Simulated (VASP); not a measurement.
# V (I4_1/amd) in VASP: a series of runs

Runs on V. Level: PBE. Tasks: single point, relaxation of cell and atoms.

Everything below comes from runs of VASP 6.6.1. Logs are shortened: lines on timing, memory, paths and dates and some standing lists are left out, and cuts for length are marked.

## (1) The cell of the first run

The structure is tetragonal, space group I4_1/amd (No. 141). Conventional cell: a = 3.858 Å, b = 3.858 Å, c = 2.216 Å, α = 90.00°, β = 90.00°, γ = 90.00°. V (site symmetry -4m2) has 10 V at 2.01 to 2.55 Å within 2.7 Å.

## (2) Single point, PBE

INCAR

```
SYSTEM = V
ALGO     = Normal         ! electronic algorithm
EDIFF    = 1E-6           ! SCF threshold, eV
ENCUT    = 520            ! plane-wave cutoff, eV
GGA      = PE             ! functional
ISIF     = 2              ! what is computed and relaxed
ISMEAR   = -1             ! smearing method
LASPH    = .True.         ! aspherical terms in the spheres
LCHARG   = .False.        ! write CHGCAR
LREAL    = .False.        ! projectors in reciprocal space
LWAVE    = .False.        ! write WAVECAR
NBANDS   = 20             ! bands
NELM     = 60             ! most SCF steps
PREC     = Accurate       ! precision mode
SIGMA    = 0.05           ! smearing width, eV
```

KPOINTS

```
k-points
0
Gamma
  20 20 20
  0 0 0
```

POSCAR

```
V
1.0
   -1.9289309095      1.9289309095      1.1081224011
    1.9289309095     -1.9289309095      1.1081224011
    1.9289309095      1.9289309095     -1.1081224011
V
2
Direct
   -0.3750000000     -0.1250000000     -0.2500000000
    0.3750000000      0.1250000000      0.2500000000
```

Potentials or basis: VASP PAW PBE potentials, release 64 (V_sv).

Started as:

```console
$ cat potpaw_PBE.64/V_sv/POTCAR > POTCAR
$ mpirun -np 1 vasp_std > vasp.out
```

OUTCAR:

```text
SYSTEM = V
   EDIFF = 1E-6
   ENCUT = 520
   GGA = PE
   ISIF = 2
   ISMEAR = -1
   LASPH = .True.
   LREAL = .False.
   NELM = 60
   PREC = Accurate

 ion  position               nearest neighbor table
   1  0.625  0.875  0.750-   2 2.01   2 2.01   2 2.01   2 2.01   2 2.55   2 2.55   2 2.55   2 2.55

   2  0.375  0.125  0.250-   1 2.01   1 2.01   1 2.01   1 2.01   1 2.55   1 2.55   1 2.55   1 2.55

  LATTYP: Found a body centered tetragonal cell.
 ALAT       =     3.8578618190
 C/A-ratio  =     0.5744749051

  Lattice vectors:

 A1 = (  -1.9289309095,   1.9289309095,   1.1081224011)
 A2 = (   1.9289309095,  -1.9289309095,   1.1081224011)
 A3 = (   1.9289309095,   1.9289309095,  -1.1081224011)

Analysis of symmetry for initial positions (statically):
=====================================================================
 Subroutine PRICEL returns:
 Original cell was already a primitive cell.

 Routine SETGRP: Setting up the symmetry group for a
 body centered tetragonal supercell.

 Subroutine GETGRP returns: Found 16 space group operations
 (whereof  4 operations were pure point group operations)
 out of a pool of 16 trial point group operations.

The static configuration has the point symmetry C_2h.
 The point group associated with its full space group is D_4h.

Analysis of symmetry for dynamics (positions and initial velocities):
=====================================================================
 Subroutine PRICEL returns:
 Original cell was already a primitive cell.

 Routine SETGRP: Setting up the symmetry group for a
 body centered tetragonal supercell.

 Subroutine GETGRP returns: Found 16 space group operations
 (whereof  4 operations were pure point group operations)
 out of a pool of 16 trial point group operations.

The dynamic configuration has the point symmetry C_2h.
 The point group associated with its full space group is D_4h.

 Subroutine INISYM returns: Found 16 space group operations
 (whereof  4 operations are pure point group operations),
 and found     1 'primitive' translations

----------------------------------------------------------------------------------------

                                     Primitive cell

  volume of cell :      16.4923

  direct lattice vectors                    reciprocal lattice vectors
    -1.928930910  1.928930910  1.108122401     0.000000000  0.259210943  0.451213692
     1.928930910 -1.928930910  1.108122401     0.259210943  0.000000000  0.451213692
     1.928930910  1.928930910 -1.108122401     0.259210943  0.259210943  0.000000000

  length of vectors
     2.944398778  2.944398778  2.944398778     0.520369204  0.520369204  0.366579631

  position of ions in fractional coordinates (direct lattice)
     0.625000000  0.875000000  0.750000000
     0.375000000  0.125000000  0.250000000

  ion indices of the primitive-cell ions
   primitive index   ion index
                 1           1
                 2           2

----------------------------------------------------------------------------------------

 KPOINTS: k-points

Automatic generation of k-mesh.
 Grid dimensions read from file:
 generate k-points for:   20   20   20

 Generating k-lattice:

  Cartesian coordinates                     Fractional coordinates (reciprocal lattice)
     0.000000000  0.012960547  0.022560685     0.050000000 -0.000000000  0.000000000
     0.012960547  0.000000000  0.022560685    -0.000000000  0.050000000  0.000000000
     0.012960547  0.012960547  0.000000000     0.000000000  0.000000000  0.050000000

  Length of vectors
     0.026018460  0.026018460  0.018328982

  Shift w.r.t. Gamma in fractional coordinates (k-lattice)
     0.000000000  0.000000000  0.000000000

 Subroutine IBZKPT returns following result:
 ===========================================

 Found    641 irreducible k-points:

 Following reciprocal coordinates:
            Coordinates               Weight
  0.000000  0.000000  0.000000      1.000000
  0.050000  0.000000  0.000000      8.000000
  0.100000  0.000000  0.000000      8.000000
  0.150000  0.000000  0.000000      8.000000
  0.200000  0.000000  0.000000      8.000000
  0.250000  0.000000 -0.000000      8.000000
[... 16 lines left out ...]
 -0.400000  0.050000  0.000000     16.000000
 -0.350000  0.050000  0.000000     16.000000
 [... further k-points ...]
   k-points           NKPTS =    641   k-points in BZ     NKDIM =    641   number of bands    NBANDS=     20
   number of dos      NEDOS =    301   number of ions     NIONS =      2
   total plane-waves  NPLWV =  13824
   dimension x,y,z NGX =    24 NGY =   24 NGZ =   24
   dimension x,y,z NGXF=    48 NGYF=   48 NGZF=   48
   ions per type =               2
   NGX,Y,Z   is equivalent  to a cutoff of  13.55, 13.55, 13.55 a.u.
   NGXF,Y,Z  is equivalent  to a cutoff of  27.10, 27.10, 27.10 a.u.
 SYSTEM =  V
   PREC   = accura    normal or accurate (medium, high low for compatibility)
   ISTART =      0    job   : 0-new  1-cont  2-samecut
   ICHARG =      2    charge: 1-file 2-atom 10-const
   ISPIN  =      1    spin polarized calculation?
   LNONCOLLINEAR =      F non collinear calculations
   LSORBIT =      F    spin-orbit coupling
   LASPH  =      T    aspherical Exc in radial PAW
   ENCUT  =  520.0 eV  38.22 Ry    6.18 a.u.   5.47  5.47  5.47*2*pi/ulx,y,z
   NELM   =     60;   NELMIN=  2; NELMDL= -5     # of ELM steps
   EDIFF  = 0.1E-05   stopping-criterion for ELM
   LREAL  =      F    real-space projection
   EDIFFG = 0.1E-04   stopping-criterion for IOM
   NSW    =      0    number of steps for IOM
   IBRION =     -1    ionic relax: 0-MD 1-quasi-New 2-CG
   NFREE  =      0    steps in history (QN), initial steepest desc. (CG)
   ISIF   =      2    stress and relaxation
   ISYM   =      2    0-nonsym 1-usesym 2-fastsym
   POTIM  = 0.5000    time-step for ionic-motion
   TEBEG  =    0.0;   TEEND  =   0.0 temperature during run
   PSTRESS=    0.0 pullay stress
   NELECT =      26.0000    total number of electrons
   NUPDOWN=      -1.0000    fix difference up-down
   EMIN   =  10.00;   EMAX   =-10.00  energy-range for DOS
   EFERMI =   0.00;   METHOD = LEGACY
   ISMEAR =    -1;   SIGMA  =   0.05  broadening in eV -4-tet -1-fermi 0-gaus
   EFERMI_NEDOS =   21; number of points for ismear=-14 and -15
   IALGO  =     38    algorithm
   IMIX   =      4    mixing-type and parameters
     AMIX     =   0.40;   BMIX     =  1.00
     AMIX_MAG =   1.60;   BMIX_MAG =  1.00
  volume/ion in A,a.u.               =       8.25        55.65
  Fermi-wavevector in a.u.,A,eV,Ry     =   1.905339  3.600569 49.393457  3.630317
  Thomas-Fermi vector in A             =   2.943337
   LORBIT       =      0    0 simple, 1 ext, 2 COOP (PROOUT), +10 PAW based schemes
   GGA     = PE    functional components
   LHFCALC =     F    Hartree Fock is set to
   AEXX    =    0.0000 exact exchange contribution
   IVDW    =     0    specifies the selected vdW correction
   LEPSILON=     F    determine dielectric tensor
   LRPA    =     F    only Hartree local field effects (RPA)
 non-spin polarized calculation
  energy-cutoff  :      520.00
  volume of cell :       16.49
 maximum number of plane-waves:       468
 NGX is ok and might be reduce to    24

 number of electron      25.9999996 magnetization

 Free energy of the ion-electron system (eV)
  ---------------------------------------------------
  ext. energy  EPLUGINS =         0.00000000
  ---------------------------------------------------
  free energy    TOTEN  =       -11.68436782 eV

  energy without entropy =      -11.67616010  energy(sigma->0) =      -11.68026396

 E-fermi :  17.9759     XC(G=0): -15.7366

 val. band max:       17.9712184854   @ k =  -0.3500  -0.3500   0.2500
 cond. band min:      17.9772335203   @ k =  -0.2000  -0.4000   0.1000
 fundamental gap:      0.0060150349
 Fermi energy:        17.9758798772

 k-point     1 :       0.0000    0.0000    0.0000
  band No.  band energies     occupation
      1     -47.1155      2.00000
      2     -44.7339      2.00000
      3     -21.6801      2.00000
      4     -21.6801      2.00000
      5     -18.5508      2.00000
      6     -18.4951      2.00000
[... 12 lines left out ...]
     19      25.9329      0.00000
     20      30.9655      0.00000

 k-point     2 :       0.0500    0.0000    0.0000
  band No.  band energies     occupation
      1     -47.0921      2.00000
      2     -44.7364      2.00000
      3     -21.6767      2.00000
      4     -21.6471      2.00000
      5     -18.6169      2.00000
      6     -18.5655      2.00000
[... 12 lines left out ...]
     19      25.7965      0.00000
     20      31.1694      0.00000

 k-point     3 :       0.1000    0.0000    0.0000
  band No.  band energies     occupation
      1     -47.0232      2.00000
      2     -44.7443      2.00000
      3     -21.6666      2.00000
      4     -21.5522      2.00000
      5     -18.8142      2.00000
      6     -18.7590      2.00000
[... 12 lines left out ...]
     19      25.5097      0.00000
     20      31.7406      0.00000

 k-point     4 :       0.1500    0.0000    0.0000
  band No.  band energies     occupation
      1     -46.9132      2.00000
      2     -44.7581      2.00000
      3     -21.6503      2.00000
      4     -21.4092      2.00000
      5     -19.1435      2.00000
      6     -19.0186      2.00000
[... 12 lines left out ...]
     19      25.2622      0.00000
     20      32.5408      0.00000

 k-point     5 :       0.2000    0.0000    0.0000
  band No.  band energies     occupation
      1     -46.7693      2.00000
      2     -44.7784      2.00000
      3     -21.6289      2.00000
      4     -21.2448      2.00000
      5     -19.5556      2.00000
      6     -19.3069      2.00000
[... 12 lines left out ...]
     19      25.1010      0.00000
     20      33.3183      0.00000

 k-point     6 :       0.2500    0.0000   -0.0000
  band No.  band energies     occupation
      1     -46.6015      2.00000
      2     -44.8063      2.00000
      3     -21.6041      2.00000
      4     -21.1104      2.00000
      5     -19.9851      2.00000
      6     -19.5732      2.00000
[... 12 lines left out ...]
     19      24.9664      0.00000
     20      33.7549      0.00000

 k-point     7 :       0.3000    0.0000    0.0000
  band No.  band energies     occupation
      1     -46.4223      2.00000
      2     -44.8422      2.00000
      3     -21.5779      2.00000
      4     -21.0968      2.00000
      5     -20.3596      2.00000
      6     -19.7387      2.00000
[... 12 lines left out ...]
     19      24.8068      0.00000
     20      33.6696      0.00000
[... 277 lines left out ...]
 k-point    20 :       0.4500    0.0500   -0.0000
  band No.  band energies     occupation
      1     -45.9480      2.00000
      2     -44.9835      2.00000
      3     -21.7653      2.00000
      4     -21.4434      2.00000
      5     -20.9888      2.00000
      6     -19.5562      2.00000
[... 12 lines left out ...]
     19      26.0608      0.00000
     20      31.2064      0.00000

 k-point    21 :       0.5000    0.0500   -0.0000
  band No.  band energies     occupation
      1     -45.9578      2.00000
      2     -44.9984      2.00000
      3     -21.7256      2.00000
      4     -21.4476      2.00000
      5     -20.9599      2.00000
      6     -19.4499      2.00000
[... 12 lines left out ...]
     19      25.6869      0.00000
     20      31.5665      0.00000

 k-point    22 :      -0.4500    0.0500    0.0000
  band No.  band energies     occupation
      1     -46.0428      2.00000
      2     -44.9837      2.00000
      3     -21.6299      2.00000
      4     -21.4017      2.00000
      5     -20.8500      2.00000
      6     -19.4591      2.00000
[... 12 lines left out ...]
     19      24.6757      0.00000
     20      32.1629      0.00000

 k-point    23 :      -0.4000    0.0500    0.0000
  band No.  band energies     occupation
      1     -46.1832      2.00000
      2     -44.9511      2.00000
      3     -21.5975      2.00000
      4     -21.2183      2.00000
      5     -20.6743      2.00000
      6     -19.5524      2.00000
[... 12 lines left out ...]
     19      24.4327      0.00000
     20      32.5081      0.00000

 k-point    24 :      -0.3500    0.0500    0.0000
  band No.  band energies     occupation
      1     -46.3544      2.00000
      2     -44.9131      2.00000
      3     -21.6115      2.00000
      4     -21.0130      2.00000
      5     -20.4303      2.00000
      6     -19.5963      2.00000
[... 12 lines left out ...]
     19      24.6281      0.00000
     20      32.7963      0.00000

 [... further k-points ...]

------------------------ aborting loop because EDIFF is reached ----------------------------------------

  FORCE on cell =-STRESS in cart. coord.  units (eV):
  Direction    XX          YY          ZZ          XY          YZ          ZX
  --------------------------------------------------------------------------------------
  -------------------------------------------------------------------------------------
  Total       23.9765526     23.9765526     23.2638837      0.0000000     -0.0000000      0.0000000
  in kB     2329.2507895   2329.2507895   2260.0171240      0.0000000     -0.0000000      0.0000000
  external PRESSURE =    2306.1729010 kB  Pullay stress =       0.0000000 kB

 VOLUME and BASIS-vectors are now :
 -----------------------------------------------------------------------------
  energy-cutoff  :      520.00
  volume of cell :       16.49
      direct lattice vectors                 reciprocal lattice vectors
    -1.928930910  1.928930910  1.108122401     0.000000000  0.259210943  0.451213692
     1.928930910 -1.928930910  1.108122401     0.259210943  0.000000000  0.451213692
     1.928930910  1.928930910 -1.108122401     0.259210943  0.259210943  0.000000000

 POSITION                                       TOTAL-FORCE (eV/Angst)
 -----------------------------------------------------------------------------------
      1.92893      0.96447      0.83109        -0.000000      0.000000      0.000000
      0.00000      0.96447      0.27703         0.000000     -0.000000     -0.000000
 -----------------------------------------------------------------------------------
    total drift:                               -0.000000      0.000000      0.000000

  FREE ENERGIE OF THE ION-ELECTRON SYSTEM (eV)
  ---------------------------------------------------
  free  energy   TOTEN  =       -11.6843678211 eV

  energy  without entropy=      -11.6761600955  energy(sigma->0) =      -11.68026396
```

Wall time 1.8 min (1 thread of AMD EPYC 9R45 (Zen 5), shared host); peak memory 0.25 GiB.

Results:

```yaml
Free_energy: -11.6844 eV
Pressure: 230.6 GPa
Band_gap_on_the_k_mesh: zero (bands 13 and 14 overlap by 2.51 eV)
```

Stress tensor (GPa, compression positive):
```
232.93   0.00   0.00
  0.00 232.93   0.00
  0.00   0.00 226.00
```

Caveat: atoms lie so close that the PAW spheres overlap strongly, which falsifies energies and pressures; the stress differs along the axes, from 226 to 233 GPa.

## (3) Single point, PBE

INCAR

```
PREC = Accurate
ENCUT = 520
EDIFF = 1E-6
ISMEAR = -1
SIGMA = 0.05
LREAL = False
LASPH = True
NELM = 100
ALGO = Normal
ISIF = 2
LWAVE = False
LCHARG = False
GGA = PE
NBANDS = 20
```

KPOINTS

```
Automatic mesh
0
Gamma
  20 20 20
```

POSCAR

```
V
1.0
   -1.9294115875      1.9294115875      1.1082857087
    1.9294115875     -1.9294115875      1.1082857087
    1.9294115875      1.9294115875     -1.1082857087
V
2
Direct
   -0.3750000000     -0.1250000000     -0.2500000000
    0.3750000000      0.1250000000      0.2500000000
```

Potentials or basis: VASP PAW PBE potentials, release 64 (V_sv).

Started as:

```console
$ cat potpaw_PBE.64/V_sv/POTCAR > POTCAR
$ mpirun -np 1 vasp_std > vasp.out
```

Wall time 1.8 min (1 thread of AMD EPYC 9R45 (Zen 5), shared host); peak memory 0.25 GiB.

The run converged. Its results:

| Property | Result |
| --- | --- |
| Free energy | -11.6998 eV |
| Pressure | 230.0 GPa |
| Band gap on the k mesh | zero (bands 13 and 14 overlap by 2.50 eV) |

Stress tensor (GPa, compression positive):
```
232.30   0.00   0.00
  0.00 232.30   0.00
  0.00   0.00 225.49
```

Levels at points of the mesh, in eV from the Fermi level:
```tsv
k point	band 9	band 10	band 11	band 12	band 13	band 14	band 15	band 16	band 17	band 18
(0.00, 0.00, 0.00)	-8.05	-7.33	-4.00	-2.93	-1.86	2.11	2.11	2.32	2.32	6.41
(0.50, 0.00, 0.00)	-6.38	-5.67	-3.59	-1.64	-0.06	1.29	2.51	2.92	5.43	5.44
(0.50, 0.50, 0.00)	-4.89	-4.89	-2.74	-2.74	-0.41	-0.41	3.17	3.17	4.29	4.29
(0.50, 0.50, 0.50)	-4.14	-4.14	-1.40	-1.40	1.57	1.57	2.03	2.03	3.22	3.22
```

Caveat: atoms lie so close that the PAW spheres overlap strongly, which falsifies energies and pressures; the stress differs along the axes, from 225 to 232 GPa.

## (4) Relaxation of cell and atoms, PBE, target pressure 220 GPa, at which the enthalpy is minimised

INCAR

```
SYSTEM = V
PREC     = Accurate       ! precision mode
ENCUT    = 600            ! plane-wave cutoff, eV
EDIFF    = 1E-7           ! SCF threshold, eV
ISMEAR   = -1             ! smearing method
SIGMA    = 0.05           ! smearing width, eV
LREAL    = .False.        ! projectors in reciprocal space
LASPH    = .True.         ! aspherical terms in the spheres
NELM     = 80             ! most SCF steps
ALGO     = Normal         ! electronic algorithm
ISIF     = 3              ! what is computed and relaxed
LWAVE    = .False.        ! write WAVECAR
LCHARG   = .False.        ! write CHGCAR
GGA      = PE             ! functional
IBRION   = 2              ! ionic algorithm
NSW      = 32             ! ionic steps
EDIFFG   = -0.005         ! ionic threshold
PSTRESS  = 2200.0
```

KPOINTS

```
Automatic mesh
0
Gamma
  20 20 20
  0 0 0
```

POSCAR

```
V
1.0
   -1.9289309095      1.9289309095      1.1081224010
    1.9289309095     -1.9289309095      1.1081224010
    1.9289309095      1.9289309095     -1.1081224010
V
2
Direct
   -0.3750000000     -0.1250000000     -0.2500000000
    0.3750000000      0.1250000000      0.2500000000
```

Started as:

```console
$ cat potpaw_PBE.64/V_sv/POTCAR > POTCAR
$ mpirun -np 1 vasp_std > vasp.out
```

Run time: 18 min. Hardware: 1 thread of Intel Xeon 8259CL, shared host; peak memory 0.31 GiB.

The run converged. Its results:

```yaml
Free_energy: -11.9604 eV
Relaxed_volume: 8.34 Å³/atom
Relaxed_cell: a = 2.961 Å, b = 2.961 Å, c = 2.961 Å, α = 98.02°, β = 98.02°, γ = 136.15°
Space_group_after_relaxing_to_0.1_Å: I4_1/amd (No. 141)
Energy_change_on_relaxing_the_run_minimises_the_enthalpy: -137.7 meV/atom
Ionic_steps: 6
Pressure_after_relaxing: 220.0 GPa
Band_gap_on_the_k_mesh: zero (bands 13 and 14 overlap by 2.43 eV)
```

Step by step:
```csv
step,energy change (eV),largest force (eV/Å),pressure (GPa),volume (Å³)
1,0.0000,0.0000,230.74,16.49
2,-1.6670,0.0000,167.68,17.85
3,-0.3084,0.0000,218.93,16.71
4,-0.2968,0.0000,219.37,16.70
5,-0.2636,0.0000,220.41,16.68
6,-0.2753,0.0000,220.04,16.69
```

Final structure:
```yaml
crystal:
  lattice:
    - [-1.94236, 1.94236, 1.10572]
    - [1.94236, -1.94236, 1.10572]
    - [1.94236, 1.94236, -1.10572]
  atoms:
    - { symbol: V, position: [0.62500, 0.87500, 0.75000] }
    - { symbol: V, position: [0.37500, 0.12500, 0.25000] }
```

Levels at points of the mesh, in eV from the Fermi level:
| k point | band 9 | band 10 | band 11 | band 12 | band 13 | band 14 | band 15 | band 16 | band 17 |
| --- | --- | --- | --- | --- | --- | --- | --- | --- | --- |
| (0.00, 0.00, 0.00) | -7.92 | -7.34 | -3.96 | -2.90 | -1.90 | 2.21 | 2.21 | 2.40 | 2.40 |
| (0.50, 0.00, 0.00) | -6.29 | -5.61 | -3.55 | -1.61 | -0.04 | 1.22 | 2.49 | 2.91 | 5.33 |
| (0.50, 0.50, 0.00) | -4.81 | -4.81 | -2.74 | -2.74 | -0.39 | -0.39 | 3.13 | 3.13 | 4.24 |
| (0.50, 0.50, 0.50) | -4.09 | -4.09 | -1.44 | -1.44 | 1.54 | 1.54 | 2.02 | 2.02 | 3.25 |

Caveat: the cell is relaxed towards a set pressure, so the run minimises the enthalpy, not the energy; atoms lie so close that the PAW spheres overlap strongly, which falsifies energies and pressures.
